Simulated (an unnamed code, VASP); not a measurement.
One calculation of CuI, two programs

File POSCAR:

```
CuI
1.0
    0.0359686952      3.0178775187      3.0178775187
    3.0178775187      0.0359686952      3.0178775187
    3.0178775187      3.0178775187      0.0359686952
Cu I
1 1
Direct
    0.0013850234      0.0013850234      0.0013850234
    0.2486149766      0.2486149766      0.2486149766
```

File INCAR.step1:

```
SYSTEM = CuI
  PREC = Accurate
  ENCUT = 520
  ISMEAR = 0
  SIGMA = 0.01
  LREAL = .FALSE.
  LASPH = .TRUE.
  NELM = 80
  NBANDS = 16
  GGA = PE
  ALGO = Normal
  EDIFF = 1E-4
  LWAVE = .TRUE.
  LCHARG = .FALSE.
```

The input INCAR.step2:

```
SYSTEM = CuI
  PREC = Accurate
  ENCUT = 520
  EDIFF = 1E-7
  ISMEAR = 0
  SIGMA = 0.01
  LREAL = .FALSE.
  LASPH = .TRUE.
  NELM = 80
  ALGO = Normal
  ISIF = 2
  LWAVE = .FALSE.
  LCHARG = .FALSE.
  METAGGA = R2SCAN
  LMIXTAU = .TRUE.
  NBANDS = 16
  ISTART = 1
```

File KPOINTS:

```
regular mesh
0
G
  8 8 8
  0 0 0
```

Input for the unnamed code:

```yaml
crystal:
  lattice:
    - [0.0359686952, 3.0178775187, 3.0178775187]
    - [3.0178775187, 0.0359686952, 3.0178775187]
    - [3.0178775187, 3.0178775187, 0.0359686952]
  atoms:
    - { symbol: Cu, position: [0.0013850234, 0.0013850234, 0.0013850234] }
    - { symbol: I, position: [0.2486149766, 0.2486149766, 0.2486149766] }
kpoints:
  mp_grid: { grid: [8, 8, 8] }
  band_path:
    path:
      - [0.0, 0.0, 0.0]
      - [-0.5, -0.5, 0.0]
      - [-0.375, -0.375, 0.25]
      - [-0.375, 0.0, 0.375]
      - [0.0, 0.0, 0.5]
      - [-0.5, -0.25, 0.25]
    npoints: 1
hamiltonian:
  xc: r2scan
scf:
  occupations: { method: fixed }
  n_extra_bands: 4
output:
  forces: true
  stress: true
  eigenvalues: true
```

Change from the starting cell: epitaxial_111 strain -1.0%.

Alike in both runs: task single point; functional r2SCAN; k mesh 8 × 8 × 8; no spin polarisation.

|  | VASP | unnamed code |
| --- | --- | --- |
| version | VASP 6.6.1 | unnamed code |
| potentials or method | VASP PAW PBE potentials, release 64 (Cu, I) | plane waves, PAW |
| plane-wave cutoff (eV) | 520 | 500 |
| occupations | gaussian, width 0.01 eV | fixed |
| valence electrons in the cell | 18 | 36 |

|  | VASP | unnamed code | unnamed code less VASP |
| --- | --- | --- | --- |
| gap on the k mesh at the Fermi level (eV) | 1.70 | 1.69 | -0.005 |
| pressure (GPa) | 0.5 | 0.5 | +0.03 |
| traceless stress, the component that is largest in VASP (GPa) | -0.28 | -0.28 | +0.007 |

VASP's potentials were made for PBE, not for r2SCAN. VASP's potentials hold 18 valence electrons a cell and the unnamed code's 36, so a difference there can come from the potentials and not from the codes.

Spin-orbit coupling is off throughout.

Time and hardware:

- unnamed code: 6 s of wall time on 4 threads of an AMD EPYC 7R43 (Zen 3), started by `dft run input.yaml --threads 4 --pin off --max-ram 4608MiB --backend cpu --events-out ev --progress --plain --runs-dir out`.

Each time is that of a single run on a shared host, so it is rough. A run may also have computed things that aren't shown. The unnamed code was a development build. These times show the scale of the cost.
